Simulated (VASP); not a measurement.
# Ta (Im-3m) in VASP: settings compared

Ta is run at these levels: PBE+D4, RPBE, revPBE+D3(BJ); tasks: relaxation of cell and atoms, single point.

All numbers are computed with VASP 6.6.1; they aren't measurements. Logs are shortened: lines on timing, memory, paths and dates and some standing lists are left out, and cuts for length are marked.

### 1 The cell of the first run

Symmetry: Im-3m, No. 229, cubic system. Conventional cell: a = 3.303 Å, b = 3.303 Å, c = 3.303 Å, α = 90.00°, β = 90.00°, γ = 90.00°. Within 3.8 Å of Ta (site symmetry m-3m) lie 14 Ta at 2.86 to 3.30 Å.

### 2 Relaxation of cell and atoms, PBE+D4

INCAR

```
  PREC = Accurate
  ENCUT = 500
  EDIFF = 1E-7
  ISMEAR = -1
  SIGMA = 0.15
  LREAL = F
  LASPH = T
  NELM = 120
  ALGO = Normal
  ISIF = 3
  LWAVE = F
  LCHARG = F
  GGA = PE
  IVDW = 13
  IBRION = 2
  NSW = 100
  EDIFFG = -0.01
  GGA_COMPAT = F
  NELMIN = 4
```

KPOINTS

```
Automatic mesh
0
Gamma
  13 13 13
```

POSCAR

```
Ta
1.0
   -1.6512800000      1.6512800000      1.6512800000
    1.6512800000     -1.6512800000      1.6512800000
    1.6512800000      1.6512800000     -1.6512800000
Ta
1
Direct
    0.0000000000      0.0000000000      0.0000000000
```

Potentials or basis: VASP PAW PBE potentials, release 64 (Ta_pv).

Run with:

```sh
$ cat potpaw_PBE.64/Ta_pv/POTCAR > POTCAR
$ mpirun -np 1 vasp_std > vasp.out
```

OUTCAR:

```text
PREC = Accurate
   ENCUT = 500
   EDIFF = 1E-7
   ISMEAR = -1
   LREAL = F
   LASPH = T
   NELM = 120
   ISIF = 3
   GGA = PE
   IVDW = 13
   IBRION = 2
   NSW = 100
   EDIFFG = -0.01
   NELMIN = 4

 ion  position               nearest neighbor table
   1  0.000  0.000  0.000-

  LATTYP: Found a body centered cubic cell.
 ALAT       =     3.3025600000

  Lattice vectors:

 A1 = (  -1.6512800000,   1.6512800000,   1.6512800000)
 A2 = (   1.6512800000,  -1.6512800000,   1.6512800000)
 A3 = (   1.6512800000,   1.6512800000,  -1.6512800000)

Analysis of symmetry for initial positions (statically):
=====================================================================
 Subroutine PRICEL returns:
 Original cell was already a primitive cell.

 Routine SETGRP: Setting up the symmetry group for a
 body centered cubic supercell.

 Subroutine GETGRP returns: Found 48 space group operations
 (whereof 48 operations were pure point group operations)
 out of a pool of 48 trial point group operations.

The static configuration has the point symmetry O_h .

Analysis of symmetry for dynamics (positions and initial velocities):
=====================================================================
 Subroutine PRICEL returns:
 Original cell was already a primitive cell.

 Routine SETGRP: Setting up the symmetry group for a
 body centered cubic supercell.

 Subroutine GETGRP returns: Found 48 space group operations
 (whereof 48 operations were pure point group operations)
 out of a pool of 48 trial point group operations.

The dynamic configuration has the point symmetry O_h .

 Subroutine INISYM returns: Found 48 space group operations
 (whereof 48 operations are pure point group operations),
 and found     1 'primitive' translations

----------------------------------------------------------------------------------------

                                     Primitive cell

  volume of cell :      18.0104

  direct lattice vectors                    reciprocal lattice vectors
    -1.651280000  1.651280000  1.651280000     0.000000000  0.302795407  0.302795407
     1.651280000 -1.651280000  1.651280000     0.302795407  0.000000000  0.302795407
     1.651280000  1.651280000 -1.651280000     0.302795407  0.302795407  0.000000000

  length of vectors
     2.860100858  2.860100858  2.860100858     0.428217371  0.428217371  0.428217371

  position of ions in fractional coordinates (direct lattice)
     0.000000000  0.000000000  0.000000000

  ion indices of the primitive-cell ions
   primitive index   ion index
                 1           1

----------------------------------------------------------------------------------------

 KPOINTS: Automatic mesh

Automatic generation of k-mesh.
 Grid dimensions read from file:
 generate k-points for:   13   13   13

 Generating k-lattice:

  Cartesian coordinates                     Fractional coordinates (reciprocal lattice)
     0.000000000  0.023291954  0.023291954     0.076923077  0.000000000  0.000000000
     0.023291954  0.000000000  0.023291954     0.000000000  0.076923077  0.000000000
     0.023291954  0.023291954  0.000000000     0.000000000  0.000000000  0.076923077

  Length of vectors
     0.032939798  0.032939798  0.032939798

  Shift w.r.t. Gamma in fractional coordinates (k-lattice)
     0.000000000  0.000000000  0.000000000

 Subroutine IBZKPT returns following result:
 ===========================================

 Found     84 irreducible k-points:

 Following reciprocal coordinates:
            Coordinates               Weight
  0.000000  0.000000  0.000000      1.000000
  0.076923  0.000000  0.000000     12.000000
  0.153846  0.000000  0.000000     12.000000
  0.230769  0.000000  0.000000     12.000000
  0.307692  0.000000  0.000000     12.000000
  0.384615  0.000000  0.000000     12.000000
[... 16 lines left out ...]
  0.153846  0.076923  0.076923     24.000000
  0.230769  0.076923  0.076923     24.000000
 [... further k-points ...]
   k-points           NKPTS =     84   k-points in BZ     NKDIM =     84   number of bands    NBANDS=      9
   number of dos      NEDOS =    301   number of ions     NIONS =      1
   total plane-waves  NPLWV =  13824
   dimension x,y,z NGX =    24 NGY =   24 NGZ =   24
   dimension x,y,z NGXF=    48 NGYF=   48 NGZF=   48
   ions per type =               1
   NGX,Y,Z   is equivalent  to a cutoff of  13.95, 13.95, 13.95 a.u.
   NGXF,Y,Z  is equivalent  to a cutoff of  27.90, 27.90, 27.90 a.u.
 SYSTEM =  unknown system
   PREC   = accura    normal or accurate (medium, high low for compatibility)
   ISTART =      0    job   : 0-new  1-cont  2-samecut
   ICHARG =      2    charge: 1-file 2-atom 10-const
   ISPIN  =      1    spin polarized calculation?
   LNONCOLLINEAR =      F non collinear calculations
   LSORBIT =      F    spin-orbit coupling
   LASPH  =      T    aspherical Exc in radial PAW
   ENCUT  =  500.0 eV  36.75 Ry    6.06 a.u.   5.21  5.21  5.21*2*pi/ulx,y,z
   NELM   =    120;   NELMIN=  4; NELMDL= -5     # of ELM steps
   EDIFF  = 0.1E-06   stopping-criterion for ELM
   LREAL  =      F    real-space projection
   EDIFFG = -.1E-01   stopping-criterion for IOM
   NSW    =    100    number of steps for IOM
   IBRION =      2    ionic relax: 0-MD 1-quasi-New 2-CG
   NFREE  =      1    steps in history (QN), initial steepest desc. (CG)
   ISIF   =      3    stress and relaxation
   ISYM   =      2    0-nonsym 1-usesym 2-fastsym
   POTIM  = 0.5000    time-step for ionic-motion
   TEBEG  =    0.0;   TEEND  =   0.0 temperature during run
   PSTRESS=    0.0 pullay stress
   NELECT =      11.0000    total number of electrons
   NUPDOWN=      -1.0000    fix difference up-down
   EMIN   =  10.00;   EMAX   =-10.00  energy-range for DOS
   EFERMI =   0.00;   METHOD = LEGACY
   ISMEAR =    -1;   SIGMA  =   0.15  broadening in eV -4-tet -1-fermi 0-gaus
   EFERMI_NEDOS =   21; number of points for ismear=-14 and -15
   IALGO  =     38    algorithm
   IMIX   =      4    mixing-type and parameters
     AMIX     =   0.40;   BMIX     =  1.00
     AMIX_MAG =   1.60;   BMIX_MAG =  1.00
  volume/ion in A,a.u.               =      18.01       121.54
  Fermi-wavevector in a.u.,A,eV,Ry     =   1.388988  2.624806 26.249534  1.929286
  Thomas-Fermi vector in A             =   2.513061
   LORBIT       =      0    0 simple, 1 ext, 2 COOP (PROOUT), +10 PAW based schemes
   GGA     = PE    functional components
   LHFCALC =     F    Hartree Fock is set to
   AEXX    =    0.0000 exact exchange contribution
   IVDW    =    13    specifies the selected vdW correction
   LEPSILON=     F    determine dielectric tensor
   LRPA    =     F    only Hartree local field effects (RPA)
 conjugate gradient relaxation of ions
 non-spin polarized calculation
  energy-cutoff  :      500.00
  volume of cell :       18.01
 maximum number of plane-waves:       472
 NGX is ok and might be reduce to    24

--------------------------------------- Ionic step        1  -------------------------------------------

 number of electron      11.0000002 magnetization

 Free energy of the ion-electron system (eV)
  ---------------------------------------------------
  ext. energy  EPLUGINS =         0.00000000
  ---------------------------------------------------
  free energy    TOTEN  =       -11.85889858 eV

  energy without entropy =      -11.76453527  energy(sigma->0) =      -11.81171693

------------------------ aborting loop because EDIFF is reached ----------------------------------------

  DFT-D4 for vdW energy calculation

  Edisp (eV):   -0.31934

  FORCE on cell =-STRESS in cart. coord.  units (eV):
  Direction    XX          YY          ZZ          XY          YZ          ZX
  --------------------------------------------------------------------------------------
  -------------------------------------------------------------------------------------
  Total       0.10028     0.10028     0.10028     0.00000    -0.00000     0.00000
  in kB       8.92042     8.92042     8.92042     0.00000    -0.00000     0.00000
  external pressure =        8.92 kB  Pullay stress =        0.00 kB
[... 59 lines left out ...]
  energy  without entropy=      -12.0819544498  energy(sigma->0) =      -12.12963035

--------------------------------------- Ionic step        3  -------------------------------------------

 number of electron      11.0000002 magnetization

 Free energy of the ion-electron system (eV)
  ---------------------------------------------------
  ext. energy  EPLUGINS =         0.00000000
  ---------------------------------------------------
  free energy    TOTEN  =       -11.86049543 eV

  energy without entropy =      -11.76584048  energy(sigma->0) =      -11.81316795

 E-fermi :   5.4773     XC(G=0): -12.5957

 val. band max:        5.4677495498   @ k =  -0.2308   0.2308   0.0769
 cond. band min:       5.4777067645   @ k =  -0.2308   0.2308   0.1538
 fundamental gap:      0.0099572147
 Fermi energy:         5.4773479247

 k-point     1 :       0.0000    0.0000    0.0000
  band No.  band energies     occupation
      1     -27.6339      2.00000
      2     -27.6339      2.00000
      3     -27.6339      2.00000
      4      -2.4486      2.00000
      5       6.1878      0.01739
      6       6.1878      0.01739
      7       6.1878      0.01739
      8       9.4456      0.00000
      9       9.4456      0.00000
[... 265 lines left out ...]
 k-point    24 :       0.2308    0.0769    0.0769
  band No.  band energies     occupation
      1     -28.4646      2.00000
      2     -27.8881      2.00000
      3     -27.6977      2.00000
      4       1.0177      2.00000
      5       4.3651      1.99880
      6       4.7832      1.98064
      7       9.2522      0.00000
      8       9.8684      0.00000
      9      10.9938      0.00000

 [... further k-points ...]

------------------------ aborting loop because EDIFF is reached ----------------------------------------

  DFT-D4 for vdW energy calculation

  Edisp (eV):   -0.31797

  FORCE on cell =-STRESS in cart. coord.  units (eV):
  Direction    XX          YY          ZZ          XY          YZ          ZX
  --------------------------------------------------------------------------------------
  -------------------------------------------------------------------------------------
  Total      -0.00022    -0.00022    -0.00022     0.00000     0.00000     0.00000
  in kB      -0.01937    -0.01937    -0.01937     0.00000     0.00000     0.00000
  external pressure =       -0.02 kB  Pullay stress =        0.00 kB
[... 16 lines left out ...]
  FREE ENERGIE OF THE ION-ELECTRON SYSTEM (eV)
  ---------------------------------------------------
  free  energy   TOTEN  =       -12.1784663338 eV

  energy  without entropy=      -12.0838113860  energy(sigma->0) =      -12.13113886

 reached required accuracy - stopping structural energy minimisation
```

It took 17 s on 1 thread of Intel Xeon 8481C, shared host; peak memory 0.15 GiB.

What came out:

```yaml
Free_energy: -12.1785 eV
Relaxed_volume: 18.09 Å³/atom
Relaxed_cell: a = 2.864 Å, b = 2.864 Å, c = 2.864 Å, α = 109.47°, β = 109.47°, γ = 109.47°
Space_group_after_relaxing_to_0.1_Å: Im-3m (No. 229)
Energy_gained_by_relaxing: 0.2 meV/atom
Ionic_steps: 3
Pressure_after_relaxing: 0.0 GPa
Band_gap_on_the_k_mesh: zero (an odd number of electrons rules out a gap without spin polarisation)
Dispersion_energy_per_atom: -0.318 eV
```

Step by step:
```tsv
step	energy change (eV)	largest force (eV/Å)	pressure (GPa)	volume (Å³)
1	0.0000	0.0000	0.89	18.01
2	0.0009	0.0000	-1.99	18.27
3	-0.0002	0.0000	0.00	18.09
```

Final structure:
```
CELL_PARAMETERS angstrom
-1.65370 1.65370 1.65370
1.65370 -1.65370 1.65370
1.65370 1.65370 -1.65370
ATOMIC_POSITIONS crystal
Ta 0.00000 0.00000 0.00000
```

Caveat: spin-orbit coupling is left out, which moves the levels of the heavy elements. Zero-point motion and thermal expansion aren't in these numbers.

### 3 Relaxation of cell and atoms, RPBE

INCAR

```
PREC = Accurate
ENCUT = 500
EDIFF = 1E-7
ISMEAR = -1
SIGMA = 0.15
LREAL = F
LASPH = T
NELM = 120
ALGO = Normal
ISIF = 3
LWAVE = F
LCHARG = F
GGA = RP
IBRION = 2
NSW = 100
EDIFFG = -0.01
GGA_COMPAT = F
NELMIN = 4
```

KPOINTS is that of step 2.

POSCAR is that of step 2.

Potentials or basis: VASP PAW PBE potentials, release 64 (Ta_pv).

Run with:

```sh
$ cat potpaw_PBE.64/Ta_pv/POTCAR > POTCAR
$ mpirun -np 1 vasp_std > vasp.out
```

OUTCAR:

```text
PREC = Accurate
   ENCUT = 500
   EDIFF = 1E-7
   ISMEAR = -1
   LREAL = F
   LASPH = T
   NELM = 120
   ISIF = 3
   GGA = RP
   IBRION = 2
   NSW = 100
   EDIFFG = -0.01
   NELMIN = 4

 ion  position               nearest neighbor table
   1  0.000  0.000  0.000-

  LATTYP: Found a body centered cubic cell.
 ALAT       =     3.3025600000

  Lattice vectors:

 A1 = (  -1.6512800000,   1.6512800000,   1.6512800000)
 A2 = (   1.6512800000,  -1.6512800000,   1.6512800000)
 A3 = (   1.6512800000,   1.6512800000,  -1.6512800000)

Analysis of symmetry for initial positions (statically):
=====================================================================
 Subroutine PRICEL returns:
 Original cell was already a primitive cell.

 Routine SETGRP: Setting up the symmetry group for a
 body centered cubic supercell.

 Subroutine GETGRP returns: Found 48 space group operations
 (whereof 48 operations were pure point group operations)
 out of a pool of 48 trial point group operations.

The static configuration has the point symmetry O_h .

Analysis of symmetry for dynamics (positions and initial velocities):
=====================================================================
[... 167 lines left out ...]
  external PRESSURE =      71.4707458 kB  Pullay stress =       0.0000000 kB
[... 92 lines left out ...]
--------------------------------------- Ionic step        4  -------------------------------------------

 number of electron      10.9999999 magnetization

 Free energy of the ion-electron system (eV)
  ---------------------------------------------------
  ext. energy  EPLUGINS =         0.00000000
  ---------------------------------------------------
  free energy    TOTEN  =       -11.36483388 eV

  energy without entropy =      -11.26816372  energy(sigma->0) =      -11.31649880

 E-fermi :   5.3256     XC(G=0): -12.3830

 val. band max:        5.3210519480   @ k =   0.2308   0.0000   0.0000
 cond. band min:       5.3300256055   @ k =  -0.3846   0.3846   0.0769
 fundamental gap:      0.0089736575
 Fermi energy:         5.3255551262

 k-point     1 :       0.0000    0.0000    0.0000
  band No.  band energies     occupation
      1     -27.9498      2.00000
      2     -27.9498      2.00000
      3     -27.9498      2.00000
      4      -2.4854      2.00000
      5       6.0436      0.01654
      6       6.0436      0.01654
      7       6.0436      0.01654
      8       9.1974      0.00000
      9       9.1974      0.00000
[... 265 lines left out ...]
 k-point    24 :       0.2308    0.0769    0.0769
  band No.  band energies     occupation
      1     -28.6941      2.00000
      2     -28.1780      2.00000
      3     -28.0062      2.00000
      4       0.9026      2.00000
      5       4.2849      1.99806
      6       4.6509      1.97798
      7       9.0008      0.00000
      8       9.5963      0.00000
      9      10.6385      0.00000

 [... further k-points ...]

------------------------ aborting loop because EDIFF is reached ----------------------------------------

  FORCE on cell =-STRESS in cart. coord.  units (eV):
  Direction    XX          YY          ZZ          XY          YZ          ZX
  --------------------------------------------------------------------------------------
  -------------------------------------------------------------------------------------
  Total       -0.0008123     -0.0008123     -0.0008123     -0.0000000      0.0000000     -0.0000000
  in kB       -0.0697326     -0.0697326     -0.0697326     -0.0000000      0.0000000     -0.0000000
  external PRESSURE =      -0.0697326 kB  Pullay stress =       0.0000000 kB
[... 16 lines left out ...]
  FREE ENERGIE OF THE ION-ELECTRON SYSTEM (eV)
  ---------------------------------------------------
  free  energy   TOTEN  =       -11.3648338848 eV

  energy  without entropy=      -11.2681637219  energy(sigma->0) =      -11.31649880

 reached required accuracy - stopping structural energy minimisation
```

CONTCAR:

```text
Ta
   1.00000000000000
    -1.6709787975774628    1.6709787975774628    1.6709787975774628
     1.6709787975774628   -1.6709787975774628    1.6709787975774628
     1.6709787975774628    1.6709787975774628   -1.6709787975774628
  Ta
     1
Direct
     0.0000000000000000    0.0000000000000000    0.0000000000000000

  0.00000000E+00  0.00000000E+00  0.00000000E+00
```

Wall time 30 s (1 thread of Intel Xeon 8481C, shared host); peak memory 0.16 GiB.

What came out:

| Property | Result |
| --- | --- |
| Free energy | -11.3648 eV |
| Relaxed volume | 18.66 Å³/atom |
| Relaxed cell | a = 2.894 Å, b = 2.894 Å, c = 2.894 Å, α = 109.47°, β = 109.47°, γ = 109.47° |
| Space group after relaxing (to 0.1 Å) | Im-3m (No. 229) |
| Energy gained by relaxing | 14.1 meV/atom |
| Ionic steps | 4 |
| Pressure after relaxing | 0.0 GPa |
| Band gap on the k mesh | zero (an odd number of electrons rules out a gap without spin polarisation) |

Step by step:
```tsv
step	energy change (eV)	largest force (eV/Å)	pressure (GPa)	volume (Å³)
1	0.0000	0.0000	7.15	18.01
2	0.0503	0.0000	-12.67	20.19
3	-0.0141	0.0000	-0.17	18.68
4	-0.0141	0.0000	-0.01	18.66
```

Final structure:
```cif
data_structure
_symmetry_space_group_name_H-M 'P 1'
_symmetry_Int_Tables_number 1
_cell_length_a 2.8942
_cell_length_b 2.8942
_cell_length_c 2.8942
_cell_angle_alpha 109.471
_cell_angle_beta 109.471
_cell_angle_gamma 109.471
_cell_volume 18.66
loop_
_atom_site_label
_atom_site_type_symbol
_atom_site_fract_x
_atom_site_fract_y
_atom_site_fract_z
_atom_site_occupancy
Ta1 Ta 0.00000 0.00000 0.00000 1
```

Caveat: the PAW data sets were made with another functional, which shifts forces and pressure a little; spin-orbit coupling is left out, which moves the levels of the heavy elements. RPBE and its kin give volumes clearly too large for solids.

### 4 Single point, revPBE+D3(BJ)

This run uses another cell than the first one, of 17.59 Å³/atom.

INCAR

```
  ALGO = Normal
  EDIFF = 1E-6
  ENCUT = 500
  GGA = RE
  GGA_COMPAT = False
  ISIF = 2
  ISMEAR = -1
  IVDW = 12
  LASPH = True
  LCHARG = False
  LREAL = False
  LWAVE = False
  NBANDS = 12
  NELM = 120
  PREC = Accurate
  SIGMA = 0.15
```

KPOINTS

```
k-points
0
Gamma
  13 13 13
```

POSCAR

```
Ta
1.0
   -1.6383179817      1.6383179817      1.6383179817
    1.6383179817     -1.6383179817      1.6383179817
    1.6383179817      1.6383179817     -1.6383179817
Ta
1
Direct
    0.0000000000      0.0000000000      0.0000000000
```

Run with:

```sh
$ cat potpaw_PBE.64/Ta_pv/POTCAR > POTCAR
$ mpirun -np 1 vasp_std > vasp.out
```

Wall time 10 s (1 thread of Intel Xeon 8481C, shared host); peak memory 0.16 GiB.

Results (log left out):

| Item | Value |
| --- | --- |
| Free energy | -12.6358 eV |
| Pressure | 0.1 GPa |
| Band gap on the k mesh | zero (an odd number of electrons rules out a gap without spin polarisation) |
| Dispersion energy per atom | -1.205 eV |

Levels at points of the mesh, in eV from the Fermi level:
```tsv
k point	band 2	band 3	band 4	band 5	band 6	band 7	band 8	band 9	band 10	band 11
(0.00, 0.00, 0.00)	-33.02	-33.02	-8.03	0.72	0.72	0.72	4.09	4.09	15.07	15.07
```

Caveat: the dispersion term is far too large for a dense solid, which distorts pressure and volume; the PAW data sets were made with another functional, which shifts forces and pressure a little; spin-orbit coupling is left out, which moves the levels of the heavy elements.

(Part 1 of 2 ends here.)
